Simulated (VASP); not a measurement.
A run of VASP 6.6.1:

Contents of INCAR:

```
  ALGO = Normal
  EDIFF = 1E-6
  ENCUT = 520
  GGA = PE
  ISIF = 2
  ISMEAR = 0
  LASPH = True
  LCHARG = False
  LREAL = False
  LWAVE = False
  NBANDS = 16
  NELM = 60
  PREC = Accurate
  SIGMA = 0.1
```

KPOINTS

```
k-points
0
Gamma
  6 6 6
```

File POSCAR:

```
BeTe
1.0
   -2.8313134292      0.0000000000     -2.8313134292
   -2.8313134292     -2.8313134292      0.0000000000
   -5.6626268583      2.8313134292      2.8313134292
Be Te
2 2
Direct
    0.8750000000      0.8750000000      0.3750000000
    0.3750000000      0.3750000000      0.8750000000
    1.0000000000      1.0000000000      0.0000000000
    0.5000000000      0.5000000000      0.5000000000
```

Potentials or basis: VASP PAW PBE potentials, release 64 (Be, Te).

Launch:

```console
$ cat potpaw_PBE.64/Be/POTCAR potpaw_PBE.64/Te/POTCAR > POTCAR
$ mpirun -np 1 vasp_std > vasp.out
```

Hardware: 1 thread of Intel(R) Xeon(R) 6975P-C (Granite Rapids), on a shared host.

Question: Estimate the wall time of this run.

Answer: It took 22 s on 1 thread of Intel(R) Xeon(R) 6975P-C (Granite Rapids), on a shared host, peak memory 0.22 GiB. Counts: scf iterations 13, k points 32.
